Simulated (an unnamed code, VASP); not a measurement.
## Zn in VASP and in the unnamed code

The input INCAR:

```
SYSTEM = Zn
PREC = Accurate ; ENCUT = 520
EDIFF = 1E-6 ; ISMEAR = 0
SIGMA = 0.15 ; LREAL = .FALSE.
LASPH = .TRUE. ; NELM = 100
ALGO = Fast ; ISIF = 2
LWAVE = .FALSE. ; LCHARG = .FALSE.
GGA = PE ; NBANDS = 19
```

File KPOINTS:

```
regular mesh
0
G
  24 24 10
  0 0 0
```

File POSCAR:

```
Zn
1.0
    2.7047700240      0.0000000000      0.0000000000
   -1.3523850120      2.3423995522      0.0000000000
    0.0000000000      0.0000000000      4.9467000000
Zn
2
Direct
    0.3333333333      0.6666666667      0.2500000000
    0.6666666667      0.3333333333      0.7500000000
```

Input for the unnamed code:

```yaml
crystal:
  lattice:
    - [2.704770024, 0.0, 0.0]
    - [-1.352385012, 2.3423995522, 0.0]
    - [0.0, 0.0, 4.9467]
  atoms:
    - { symbol: Zn, position: [0.3333333333, 0.6666666667, 0.25] }
    - { symbol: Zn, position: [0.6666666667, 0.3333333333, 0.75] }
basis:
  ecutwfc: 420
kpoints:
  mp_grid: { grid: [24, 24, 10] }
hamiltonian:
  xc: pbe
scf:
  occupations: { method: gaussian, width: 0.15 }
output:
  forces: true
  stress: true
  eigenvalues: true
```

Change from the starting cell: strain +0.0150 x Voigt [1, 1, 0, 0, 0, 0], atoms carried along.

Alike in both runs: task single point; functional PBE; k mesh 24 × 24 × 10; occupations gaussian, width 0.15 eV; no spin polarisation.

|  | VASP | unnamed code |
| --- | --- | --- |
| version | VASP 6.6.1 | unnamed code |
| potentials or method | VASP PAW PBE potentials, release 64 (Zn) | scalar-relativistic, plane waves, PAW |
| plane-wave cutoff (eV) | 520 | 420 |
| valence electrons in the cell | 24 | 24 |

VASP gave:

| Item | Value |
| --- | --- |
| gap on the k mesh at the Fermi level (eV) | none |
| pressure (GPa) | -2.3 |
| traceless stress, the component that is largest in VASP (GPa) | 1.77 |

**Question.** What did the unnamed code give for the same quantities?

**Answer.** gap on the k mesh at the Fermi level (eV): none; pressure (GPa): -2.5; traceless stress, the component that is largest in VASP (GPa): 1.90.

A gap of «none» marks a metal or a gap that the smearing closes. With one functional, cell and mesh, what is left measures potentials, basis and numerics.

Run times:

|  | VASP | unnamed code |
| --- | --- | --- |
| wall time | not given | 8.4 s |
| run on | 1 core | 1 thread |
| processor | Intel Xeon 8259CL | Arm Neoverse V1 |
| launch command | `mpirun -np 1 vasp_std > vasp.out` | `dft run input.yaml --threads 1 --pin off --max-ram 2560MiB --backend cpu --events-out ev --progress --plain --runs-dir out` |

Each run was timed once on a shared host, so it is rough. A run may also have computed things that aren't shown. The unnamed code was a development build.
